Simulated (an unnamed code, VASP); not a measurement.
# One calculation of AlNi, two programs

INCAR

```
SYSTEM = AlNi
PREC = Accurate ; ENCUT = 520
EDIFF = 1E-6 ; ISMEAR = 0
SIGMA = 0.15 ; LREAL = .FALSE.
LASPH = .TRUE. ; NELM = 100
ALGO = Fast ; ISIF = 2
LWAVE = .FALSE. ; LCHARG = .TRUE.
GGA = PS ; LELF = .TRUE.
LVHAR = .TRUE. ; NBANDS = 14
```

KPOINTS

```
regular mesh
0
G
  16 16 16
  0 0 0
```

POSCAR

```
AlNi
1.0
    2.0211996418     -2.0211459310      0.0000000000
    2.0211996418      2.0211459310      0.0000000000
    0.0000000000      0.0000000000      2.8688666946
Al Ni
1 1
Direct
   -0.0265885805      0.0000000000     -0.0198684728
    0.5122228531      0.5000000000      0.5091335987
```

Input for the unnamed code:

```yaml
crystal:
  lattice:
    - [2.0211996418, -2.021145931, 0.0]
    - [2.0211996418, 2.021145931, 0.0]
    - [0.0, 0.0, 2.8688666946]
  atoms:
    - { symbol: Al, position: [-0.0265885805, 0.0, -0.0198684728] }
    - { symbol: Ni, position: [0.5122228531, 0.5, 0.5091335987] }
basis:
  ecutwfc: 520.0
kpoints:
  mp_grid: { grid: [16, 16, 16] }
hamiltonian:
  xc: pbesol
  pseudopotentials: { kind: paw, paw: { folder: soft_1 } }
scf:
  occupations: { method: gaussian, width: 0.15 }
output:
  forces: true
  stress: true
  eigenvalues: true
```

Change from the starting cell: mode 4 frozen in at -0.076 Å and mode 6 at -0.057 Å (largest displacements).

Alike in both runs: task single point; functional PBEsol; k mesh 16 × 16 × 16; occupations gaussian, width 0.15 eV; no spin polarisation.

```csv
,VASP,unnamed code
version,VASP 6.6.1,unnamed code
potentials or method,"VASP PAW PBE potentials, release 64 (Al, Ni)","scalar-relativistic, plane waves, PAW"
plane-wave cutoff (eV),520,520
valence electrons in the cell,13,21
```

The unnamed code gave:

- gap on the k mesh at the Fermi level (eV): none
- pressure (GPa): 1.4
- traceless stress, the component that is largest in VASP (GPa): -0.99
- rms of the force components (eV/Å): 0.512

Estimate VASP's values.

gap on the k mesh at the Fermi level (eV): none; pressure (GPa): 1.7; traceless stress, the component that is largest in VASP (GPa): -1.00; rms of the force components (eV/Å): 0.516.

VASP's potentials were made for PBE, not for PBEsol, and the unnamed code warns of the same on its side. Atom by atom the forces differ by 0.004 eV/Å (rms over components). A gap of «none» marks a metal or a gap that the smearing closes. VASP's potentials hold 13 valence electrons a cell and the unnamed code's 21, so a difference there can come from the potentials and not from the codes. The unnamed code's warnings: near symmetry operations not taken.

Cost of the runs:

- unnamed code: 12 s of wall time on 4 threads of an Intel Xeon 6975P-C (Granite Rapids), started by `dft run input.yaml --threads 4 --pin off --max-ram 8192MiB --backend cpu --events-out ev --progress --plain --runs-dir out`.

Each run was timed once on a host shared with other jobs, which can slow it. A time includes anything else that the run computed. The unnamed code was a development build.
